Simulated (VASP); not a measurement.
Write the native input for VASP 6.6.1 that does the following.

- Task: relaxation of cell and atoms
- Functional: r2SCAN
- Potentials or basis: VASP PAW PBE potentials, release 64 (Te, Mo_sv)
- Cutoff: 600 eV
- k mesh: 12 × 12 × 2
- Occupations: fermi-dirac, width 0.02 eV
- Spin: no spin polarisation
- Dipole correction: no
- Further INCAR settings: ALGO = Normal; EDIFF = 1e-06; IBRION = 2; EDIFFG = -0.01; NSW = 80; ISIF = 3

Te2Mo:

```
Te Mo
1.0
     3.51820    0.00000    0.00000
    -1.75910    3.04685    0.00000
     0.00000    0.00000   13.97360
Te Mo
4 2
Direct
  0.33333 0.66667 0.62100
  0.66667 0.33333 0.12100
  0.33333 0.66667 0.87900
  0.66667 0.33333 0.37900
  0.33333 0.66667 0.25000
  0.66667 0.33333 0.75000
```

These files were run (other wordings do the same):

POSCAR

```
Te2Mo
1.0
    3.5182000000      0.0000000000      0.0000000000
   -1.7591000000      3.0468505800      0.0000000000
    0.0000000000      0.0000000000     13.9736000000
Te Mo
4 2
Direct
    0.3333333300      0.6666666700      0.6210000000
    0.6666666700      0.3333333300      0.1210000000
    0.3333333300      0.6666666700      0.8790000000
    0.6666666700      0.3333333300      0.3790000000
    0.3333333300      0.6666666700      0.2500000000
    0.6666666700      0.3333333300      0.7500000000
```

INCAR.step1

```
SYSTEM = Te2Mo
PREC = Accurate ; ENCUT = 600
ISMEAR = -1 ; SIGMA = 0.02
LREAL = .FALSE. ; LASPH = .TRUE.
NELM = 80 ; GGA = PE
ALGO = Normal ; EDIFF = 1E-4
LWAVE = .TRUE. ; LCHARG = .FALSE.
KPAR = 4
```

INCAR.step2

```
SYSTEM = Te2Mo
PREC = Accurate ; ENCUT = 600
EDIFF = 1E-6 ; ISMEAR = -1
SIGMA = 0.02 ; LREAL = .FALSE.
LASPH = .TRUE. ; NELM = 80
ALGO = Normal ; ISIF = 3
LWAVE = .FALSE. ; LCHARG = .FALSE.
METAGGA = R2SCAN ; LMIXTAU = .TRUE.
IBRION = 2 ; NSW = 80
EDIFFG = -0.01 ; ISTART = 1
KPAR = 4
```

KPOINTS

```
Automatic mesh
0
G
  12 12 2
  0 0 0
```

Potentials or basis: VASP PAW PBE potentials, release 64 (Te, Mo_sv).

Command:

```bash
$ cat potpaw_PBE.64/Te/POTCAR potpaw_PBE.64/Mo_sv/POTCAR > POTCAR
$ cp INCAR.step1 INCAR
$ mpirun -np 4 vasp_std > vasp.out
$ cp INCAR.step2 INCAR
$ mpirun -np 4 vasp_std > vasp.out
```

Results of the run:

```yaml
Relaxed_volume: 27.01 Å³/atom
Relaxed_cell: a = 3.564 Å, b = 3.564 Å, c = 14.736 Å, α = 90.00°, β = 90.00°, γ = 120.00°
Space_group_after_relaxing_to_0.1_Å: P6_3/mmc (No. 194)
Energy_gained_by_relaxing: 13.0 meV/atom
Ionic_steps: 16
Pressure_after_relaxing: 0.0 GPa
Largest_force_after_relaxing: 0.006 eV/Å
Band_gap_on_the_k_mesh: 1.06 eV (least direct gap 1.07 eV)
```

Caveat: the PAW data sets were made with another functional, which shifts forces and pressure a little; spin-orbit coupling is left out, which moves the levels of the heavy elements.

It took 66 min on 4 MPI ranks on Oxide Virtual Turin-like Processor (shared host), peak memory 0.43 GiB a rank.
